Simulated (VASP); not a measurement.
Set up this calculation in VASP 6.6.1, as the native input.

| Property | Result |
| --- | --- |
| Task | single point |
| Functional | LDA |
| Potentials or basis | VASP PAW LDA potentials, release 64 (Ti_sv, Al) |
| Cutoff | 520 eV |
| k mesh | 12 × 12 × 10 |
| Occupations | gaussian, width 0.1 eV |
| Spin | no spin polarisation |
| Dipole correction | no |
| Further INCAR settings | ALGO = Normal; EDIFF = 1e-06; NBANDS = 14 |

The structure of TiAl lies in POSCAR:

```
TiAl
1.0
    2.7676558237      0.0000000000      0.0000000000
    0.0000000000      2.7676558237      0.0000000000
    0.0000000000      0.0000000000      3.9933114004
Ti Al
1 1
Direct
    0.5000000000      0.5000000000      0.5000000000
    0.0000000000      0.0000000000      0.0000000000
```

These files were run (other wordings do the same):

INCAR

```
PREC = Accurate ; ENCUT = 520
EDIFF = 1E-6 ; ISMEAR = 0
SIGMA = 0.1 ; LREAL = F
LASPH = T ; NELM = 60
ALGO = Normal ; ISIF = 2
LWAVE = F ; LCHARG = T
LELF = T ; LVHAR = T
NBANDS = 14
```

KPOINTS

```
Automatic mesh
0
Gamma
  12 12 10
```

Potentials or basis: VASP PAW LDA potentials, release 64 (Ti_sv, Al).

Run with:

```bash
$ cat potpaw_LDA.64/Ti_sv/POTCAR potpaw_LDA.64/Al/POTCAR > POTCAR
$ mpirun -np 1 vasp_std > vasp.out
```

Results of the run:

* Pressure: 0.2 GPa
* Band gap on the k mesh: zero (an odd number of electrons rules out a gap without spin polarisation)

It took 21 s on 1 thread of Intel(R) Xeon(R) 6975P-C (Granite Rapids), on a shared host, peak memory 0.19 GiB.
